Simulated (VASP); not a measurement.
Crystal: MnS.

```
Mn S
1.0
     0.00000    2.60450    2.60450
     2.60450    0.00000    2.60450
     2.60450    2.60450    0.00000
Mn S
1 1
Direct
  0.00000 0.00000 0.00000
  0.50000 0.50000 0.50000
```

* Program: VASP 6.6.1
* Task: relaxation of cell and atoms
* Functional: PBEsol
* Dispersion: D4
* Potentials or basis: VASP PAW PBE potentials, release 64 (Mn_pv, S)
* Cutoff: 600 eV
* k mesh: 9 × 9 × 9
* Occupations: fermi-dirac, width 0.05 eV
* Spin: collinear spin, ferromagnetic start
* Starting moments: [4.0, 0.0] μB

At the start: pressure -9.1 GPa; volume 17.67 Å³/atom.

Task: Where does the relaxation end?

Result: Over 8 steps the energy falls by 109.5 meV/atom and the volume is 14.49 Å³/atom (-18.0 %); space group Fm-3m (No. 225, to 0.1 Å) before and after; moment 3.94 μB per cell.

The path:
| step | energy change (eV) | largest force (eV/Å) | pressure (GPa) | volume (Å³) |
| --- | --- | --- | --- | --- |
| 1 | 0.0000 | 0.0000 | -9.10 | 35.33 |
| 2 | -0.1972 | 0.0000 | -4.05 | 30.45 |
| 3 | -0.1488 | 0.0000 | 47.67 | 26.71 |
| 4 | -0.2053 | 0.0000 | -3.49 | 30.11 |
| 5 | -0.2144 | 0.0000 | 2.39 | 28.33 |
| 6 | -0.2190 | 0.0000 | -0.23 | 29.02 |
| 7 | -0.2190 | 0.0000 | 0.21 | 28.90 |
| 8 | -0.2190 | 0.0000 | -0.10 | 28.99 |

Final structure:
```cif
data_structure
_symmetry_space_group_name_H-M 'P 1'
_symmetry_Int_Tables_number 1
_cell_length_a 3.4481
_cell_length_b 3.4481
_cell_length_c 3.4481
_cell_angle_alpha 60.000
_cell_angle_beta 60.000
_cell_angle_gamma 60.000
_cell_volume 28.99
loop_
_atom_site_label
_atom_site_type_symbol
_atom_site_fract_x
_atom_site_fract_y
_atom_site_fract_z
_atom_site_occupancy
Mn1 Mn 0.00000 0.00000 0.00000 1
S1 S 0.50000 0.50000 0.50000 1
```

Caveat: the volume moved by over 15 % at a fixed basis, so the end points are rough; the PAW data sets were made with another functional, which shifts forces and pressure a little; a cell with one magnetic atom can't hold antiferromagnetic order, which such compounds often take.

The PBEsol+D4 cell relaxation behind this (2 atoms in its input) took 2.4 min of wall time on one MPI rank of AMD EPYC 9R45 (Zen 5). Command: `mpirun -np 1 vasp_std > vasp.out`. The host was shared with other jobs, which can slow a run.
